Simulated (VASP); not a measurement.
A run of VASP 6.6.1 is set up as follows.

The input INCAR:

```
SYSTEM = N
  ALGO = Normal
  EDIFF = 1E-6
  ENCUT = 600
  GGA = CA
  GGA_COMPAT = .FALSE.
  ISIF = 2
  ISMEAR = -1
  LASPH = .TRUE.
  LCHARG = .TRUE.
  LELF = .TRUE.
  LREAL = .FALSE.
  LVHAR = .TRUE.
  LWAVE = .FALSE.
  NBANDS = 18
  NELM = 120
  PREC = Accurate
  SIGMA = 0.05
```

The input KPOINTS:

```
k-points
0
G
  4 4 4
  0 0 0
```

The input POSCAR:

```
N
1.0
    5.7510685213      0.0000000000      0.0000000000
    0.0000000000      5.7510685213      0.0000000000
    0.0000000000      0.0000000000      5.7510685213
N
4
Direct
    0.4767903600      0.9767903600      0.5232096400
    0.9767903600      0.5232096400      0.4767903600
    0.0232096400      0.0232096400      0.0232096400
    0.5232096400      0.4767903600      0.9767903600
```

Potentials or basis: VASP PAW LDA potentials, release 64 (N).

The run is started by

```bash
$ cat potpaw_LDA.64/N/POTCAR > POTCAR
$ mpirun -np 1 vasp_std > vasp.out
```

(1) Estimate the pressure.

(2) What does it give for the band gap on the k mesh?

(3) What does it give for the largest force?

Results:

(1) -3.7 GPa.

(2) zero (bands 10 and 11 overlap by 0.15 eV).

(3) 0.286 eV/Å.

Caveat: the cell stands under tension; the nearest neighbours stand farther apart than a usual bond.

Cost: the LDA single point behind this (4 atoms in its input) took 35 s of wall time on one MPI rank of Intel Xeon 8481C. The host was shared with other jobs, which can slow a run.
